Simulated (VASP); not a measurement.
# Co (Fd-3m) in VASP: a series of runs, part 2 of 2

VASP 6.6.1. The steps go on from the part before.

## Step 4: Relaxation of cell and atoms, revPBE

This run uses another cell than the first one, of 14.95 Å³/atom, 0.980 times its volume.

INCAR reads:

```
SYSTEM = Co
PREC     = Accurate       ! precision mode
ENCUT    = 600            ! plane-wave cutoff, eV
EDIFF    = 1E-6           ! SCF threshold, eV
ISMEAR   = -1             ! smearing method
SIGMA    = 0.1            ! smearing width, eV
LREAL    = .False.        ! projectors in reciprocal space
LASPH    = .True.         ! aspherical terms in the spheres
NELM     = 100            ! most SCF steps
ALGO     = Normal         ! electronic algorithm
ISIF     = 3              ! what is computed and relaxed
LWAVE    = .False.        ! write WAVECAR
LCHARG   = .False.        ! write CHGCAR
GGA      = RE             ! functional
IBRION   = 2              ! ionic algorithm
NSW      = 80             ! ionic steps
EDIFFG   = -0.01          ! ionic threshold
```

KPOINTS reads:

```
regular mesh
0
Gamma
  11 11 11
  0 0 0
```

POSCAR reads:

```
Co
1.0
    0.0000000000      2.4634331982      2.4634331982
    2.4634331982      0.0000000000      2.4634331982
    2.4634331982      2.4634331982      0.0000000000
Co
2
Direct
    0.1250000000      0.1250000000      0.1250000000
    0.8750000000      0.8750000000      0.8750000000
```

Potentials or basis: VASP PAW PBE potentials, release 64 (Co).

The run is started by

```console
$ cat potpaw_PBE.64/Co/POTCAR > POTCAR
$ mpirun -np 1 vasp_std > vasp.out
```

OUTCAR:

```text
SYSTEM = Co
   PREC = Accurate
   ENCUT = 600
   EDIFF = 1E-6
   ISMEAR = -1
   LREAL = .False.
   LASPH = .True.
   NELM = 100
   ISIF = 3
   GGA = RE
   IBRION = 2
   NSW = 80
   EDIFFG = -0.01

 ion  position               nearest neighbor table
   1  0.125  0.125  0.125-   2 2.13   2 2.13   2 2.13   2 2.13
   2  0.875  0.875  0.875-   1 2.13   1 2.13   1 2.13   1 2.13

  LATTYP: Found a face centered cubic cell.
 ALAT       =     4.9268663964

  Lattice vectors:

 A1 = (   0.0000000000,   2.4634331982,   2.4634331982)
 A2 = (   2.4634331982,   0.0000000000,   2.4634331982)
 A3 = (   2.4634331982,   2.4634331982,   0.0000000000)

Analysis of symmetry for initial positions (statically):
=====================================================================
 Subroutine PRICEL returns:
 Original cell was already a primitive cell.

 Routine SETGRP: Setting up the symmetry group for a
 face centered cubic supercell.

 Subroutine GETGRP returns: Found 48 space group operations
 (whereof 12 operations were pure point group operations)
 out of a pool of 48 trial point group operations.

The static configuration has the point symmetry D_3d.
 The point group associated with its full space group is O_h .

Analysis of symmetry for dynamics (positions and initial velocities):
=====================================================================
 Subroutine PRICEL returns:
 Original cell was already a primitive cell.

 Routine SETGRP: Setting up the symmetry group for a
 face centered cubic supercell.

 Subroutine GETGRP returns: Found 48 space group operations
 (whereof 12 operations were pure point group operations)
 out of a pool of 48 trial point group operations.

The dynamic configuration has the point symmetry D_3d.
 The point group associated with its full space group is O_h .

 Subroutine INISYM returns: Found 48 space group operations
 (whereof 12 operations are pure point group operations),
[... 128 lines left out ...]
 non-spin polarized calculation
  energy-cutoff  :      600.00
  volume of cell :       29.90
 maximum number of plane-waves:      1010
   NGX = 13   NGY = 13   NGZ = 13

--------------------------------------- Ionic step        1  -------------------------------------------

 number of electron      17.9999993 magnetization

 Free energy of the ion-electron system (eV)
  ---------------------------------------------------
  ext. energy  EPLUGINS =         0.00000000
  ---------------------------------------------------
  free energy    TOTEN  =       -10.65419050 eV

  energy without entropy =      -10.51006467  energy(sigma->0) =      -10.58212759

------------------------ aborting loop because EDIFF is reached ----------------------------------------

  FORCE on cell =-STRESS in cart. coord.  units (eV):
  Direction    XX          YY          ZZ          XY          YZ          ZX
  --------------------------------------------------------------------------------------
  -------------------------------------------------------------------------------------
  Total        0.2788348      0.2788348      0.2788348      0.0000000      0.0000000      0.0000000
  in kB       14.9418761     14.9418761     14.9418761      0.0000000      0.0000000      0.0000000
  external PRESSURE =      14.9418761 kB  Pullay stress =       0.0000000 kB
[... 59 lines left out ...]
--------------------------------------- Ionic step        3  -------------------------------------------

 number of electron      17.9999999 magnetization

 Free energy of the ion-electron system (eV)
  ---------------------------------------------------
  ext. energy  EPLUGINS =         0.00000000
  ---------------------------------------------------
  free energy    TOTEN  =       -10.65591478 eV

  energy without entropy =      -10.50914389  energy(sigma->0) =      -10.58252933

 E-fermi :   6.2291     XC(G=0): -11.1725

 val. band max:        6.2003661578   @ k =  -0.4545   0.2727   0.0909
 cond. band min:       6.2398008856   @ k =   0.4545   0.1818   0.0000
 fundamental gap:      0.0394347279
 Fermi energy:         6.2290881076

 k-point     1 :       0.0000    0.0000    0.0000
  band No.  band energies     occupation
      1      -0.5459      2.00000
      2       3.2987      2.00000
      3       3.2987      2.00000
      4       3.4440      2.00000
      5       3.4440      2.00000
      6       3.4440      2.00000
      7       5.2245      1.99991
      8       5.2245      1.99991
      9       5.2245      1.99991
     10       6.5061      0.11793
     11       6.5061      0.11793
     12      19.3560      0.00000
     13      19.3560      0.00000
[... 354 lines left out ...]
  band No.  band energies     occupation
      1       1.0608      2.00000
      2       2.9559      2.00000
      3       3.3145      2.00000
      4       3.4322      2.00000
      5       3.6988      2.00000
      6       4.0823      2.00000
      7       4.7174      2.00000
      8       4.9884      1.99999
      9       5.6935      1.99060
     10       6.1907      1.18977
     11       6.6358      0.03369
     12      12.5655      0.00000
     13      12.6951      0.00000

 [... further k-points ...]
[... 5 lines left out ...]
  --------------------------------------------------------------------------------------
  -------------------------------------------------------------------------------------
  Total       -0.0014509     -0.0014509     -0.0014509     -0.0000000     -0.0000000      0.0000000
  in kB       -0.0767889     -0.0767889     -0.0767889     -0.0000000     -0.0000000      0.0000000
  external PRESSURE =      -0.0767889 kB  Pullay stress =       0.0000000 kB
[... 17 lines left out ...]
  FREE ENERGIE OF THE ION-ELECTRON SYSTEM (eV)
  ---------------------------------------------------
  free  energy   TOTEN  =       -10.6559147799 eV

  energy  without entropy=      -10.5091438852  energy(sigma->0) =      -10.58252933

 reached required accuracy - stopping structural energy minimisation
```

OSZICAR:

```text
N       E                     dE             d eps       ncg     rms          rms(c)
DAV:   1     0.962241321551E+02    0.96224E+02   -0.92483E+03  1456   0.192E+03
DAV:   2    -0.883106401181E+01   -0.10506E+03   -0.97609E+02  1461   0.293E+02
DAV:   3    -0.121416829964E+02   -0.33106E+01   -0.31788E+01  1655   0.735E+01
[... 23 lines left out ...]
DAV:   3    -0.106563070569E+02    0.80326E-02   -0.39313E-02  1471   0.360E+00    0.133E-01
DAV:   4    -0.106559186575E+02    0.38840E-03   -0.26053E-04  1713   0.187E-01    0.213E-02
DAV:   5    -0.106559169017E+02    0.17558E-05   -0.27388E-05  1650   0.610E-02    0.757E-03
DAV:   6    -0.106559144425E+02    0.24592E-05   -0.16445E-06  1313   0.183E-02    0.159E-03
DAV:   7    -0.106559147799E+02   -0.33734E-06   -0.13610E-07   743   0.507E-03
   3 F= -.10655915E+02 E0= -.10582529E+02  d E =-.172428E-02
```

Run time: 36 s. Hardware: 1 thread of AMD EPYC 9R45 (Zen 5), shared host; peak memory 0.14 GiB.

What came out:

- Free energy: -10.6559 eV
- Relaxed volume: 15.14 Å³/atom
- Relaxed cell: a = 3.498 Å, b = 3.498 Å, c = 3.498 Å, α = 60.00°, β = 60.00°, γ = 60.00°
- Space group after relaxing (to 0.05 Å): Fd-3m (No. 227)
- Energy gained by relaxing: 0.9 meV/atom
- Ionic steps: 3
- Pressure after relaxing: 0.0 GPa
- Band gap on the k mesh: zero (band 9 reaches 6.65 eV, above the bottom of band 10 at 5.98 eV)

Step by step:
| step | energy change (eV) | largest force (eV/Å) | pressure (GPa) | volume (Å³) |
| --- | --- | --- | --- | --- |
| 1 | 0.0000 | 0.0000 | 1.49 | 29.90 |
| 2 | -0.0011 | 0.0000 | -0.89 | 30.51 |
| 3 | -0.0017 | 0.0000 | -0.01 | 30.27 |

Final structure:
```
Co
1.0
     0.00000    2.47364    2.47364
     2.47364    0.00000    2.47364
     2.47364    2.47364    0.00000
Co
2
Direct
  0.12500 0.12500 0.12500
  0.87500 0.87500 0.87500
```

Levels at points of the mesh, in eV from the Fermi level:
| k point | band 6 | band 7 | band 8 | band 9 | band 10 | band 11 | band 12 | band 13 |
| --- | --- | --- | --- | --- | --- | --- | --- | --- |
| (0.00, 0.00, 0.00) | -2.79 | -1.00 | -1.00 | -1.00 | 0.28 | 0.28 | 13.13 | 13.13 |

Caveat: the PAW data sets were made with another functional, which shifts forces and pressure a little; the run has no spin polarisation.

## Step 5: Single point, revPBE

INCAR reads:

```
  PREC = Accurate
  ENCUT = 520
  EDIFF = 1E-6
  ISMEAR = -1
  SIGMA = 0.1
  LREAL = F
  LASPH = T
  NELM = 60
  ALGO = Normal
  ISIF = 2
  LWAVE = F
  LCHARG = F
  GGA = RE
  NBANDS = 16
```

KPOINTS reads:

```
Automatic mesh
0
Gamma
  18 18 18
```

POSCAR reads:

```
Co
1.0
    0.0000000000      2.4797380452      2.4797380452
    2.4797380452      0.0000000000      2.4797380452
    2.4797380452      2.4797380452      0.0000000000
Co
2
Direct
    0.1250000000      0.1250000000      0.1250000000
    0.8750000000      0.8750000000      0.8750000000
```

The run is started by

```console
$ cat potpaw_PBE.64/Co/POTCAR > POTCAR
$ mpirun -np 1 vasp_std > vasp.out
```

Run time: 57 s. Hardware: 1 thread of AMD EPYC 9R45 (Zen 5), shared host; peak memory 0.19 GiB.

The run converged. Its results:

* Free energy: -10.6559 eV
* Pressure: -0.8 GPa
* Band gap on the k mesh: zero (band 9 reaches 6.59 eV, above the bottom of band 10 at 5.85 eV)

Levels at points of the mesh, in eV from the Fermi level:
```tsv
k point	band 5	band 6	band 7	band 8	band 9	band 10	band 11	band 12	band 13	band 14
(0.00, 0.00, 0.00)	-2.76	-2.76	-0.99	-0.99	-0.99	0.27	0.27	13.06	13.06	13.06
(0.50, 0.00, 0.00)	-2.76	-2.76	-1.43	-0.56	-0.56	0.09	0.09	1.44	9.58	9.58
(0.50, 0.50, 0.00)	-1.95	-1.95	-1.27	-1.27	0.25	0.25	1.83	1.83	4.87	4.87
```

Caveat: the PAW data sets were made with another functional, which shifts forces and pressure a little; the run has no spin polarisation. Spin polarisation is off, so any magnetic state and its effect on volume and gap are missing.

## Step 6: Overview

```tsv
task	cell	k mesh	cutoff (eV)	gap on the mesh (eV)	pressure (GPa)
single point	a = 3.507 Å, angles 60.0°, 2 atoms	11 × 11 × 11	520	none	-0.8
single point	a = 3.459 Å, angles 60.0°, 2 atoms	12 × 12 × 12	520	none	4.3
relaxation of cell and atoms	relaxed from a = 3.484 Å, angles 60.0°, 2 atoms	11 × 11 × 11	600	none	0.0
single point	a = 3.507 Å, angles 60.0°, 2 atoms	18 × 18 × 18	520	none	-0.8
```

Alike in all rows: level revPBE; potentials or basis VASP PAW PBE potentials, release 64 (Co); no spin polarisation; smearing fermi-dirac 0.1 eV.

Caveats: the PAW data sets were made with another functional, which shifts forces and pressure a little; the run has no spin polarisation.

Total energies depend on the potentials used, so only differences within one code and one set of settings carry meaning.
